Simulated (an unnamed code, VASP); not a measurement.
# ZnCdC4N4: VASP beside the unnamed code

```xyz
10
Lattice="5.9865 0.0000 0.0000 0.0000 5.9865 0.0000 0.0000 0.0000 5.9865" Properties=species:S:1:pos:R:3 pbc="T T T"
Zn    0.0000    0.0000    0.0000
Cd    2.9933    2.9933    2.9933
C     1.1068    1.1068    1.1068
C     1.1068    4.8798    4.8798
C     4.8798    1.1068    4.8798
C     4.8798    4.8798    1.1068
N     1.7823    1.7823    1.7823
N     1.7823    4.2043    4.2043
N     4.2043    1.7823    4.2043
N     4.2043    4.2043    1.7823
```

Alike in both runs: task single point; functional PBE; k mesh 4 × 4 × 4; occupations gaussian, width 0.1 eV; no spin polarisation.

|  | VASP | unnamed code |
| --- | --- | --- |
| version | VASP 6.6.1 | unnamed code |
| potentials or method | VASP PAW PBE potentials, release 64 (Zn, Cd, C, N) | scalar-relativistic, plane waves, PAW |
| plane-wave cutoff (eV) | 520 | 420 |
| valence electrons in the cell | 60 | 68 |

|  | VASP | unnamed code | unnamed code less VASP |
| --- | --- | --- | --- |
| gap on the k mesh at the Fermi level (eV) | 5.87 | 5.87 | -0.010 |
| least direct gap on the mesh (eV) | 5.96 | 5.96 | -0.009 |
| pressure (GPa) | 4.1 | 3.4 | -0.64 |
| rms of the force components (eV/Å) | 0.764 | 0.920 | +0.1561 |

Atom by atom the forces differ by 0.157 eV/Å (rms over components). VASP's potentials hold 60 valence electrons a cell and the unnamed code's 68, so a difference there can come from the potentials and not from the codes.

Noted on VASP's run: the standard files for N, O and F lose accuracy on very short bonds.

Time and hardware:

|  | VASP | unnamed code |
| --- | --- | --- |
| wall time | not given | 7.9 s |
| run on | 1 core | 1 thread |
| processor | virtual AMD Turin | Intel Xeon Platinum 8259CL (Skylake/Cascade Lake) |
| launch command | `mpirun -np 1 vasp_std > vasp.out` | `dft run input.yaml --threads 1 --pin off --max-ram 2560MiB --backend cpu --events-out ev --progress --plain --runs-dir out` |

Each run was timed once on a shared host, so it is rough. A run may also have computed things that aren't shown. The unnamed code was a development build.
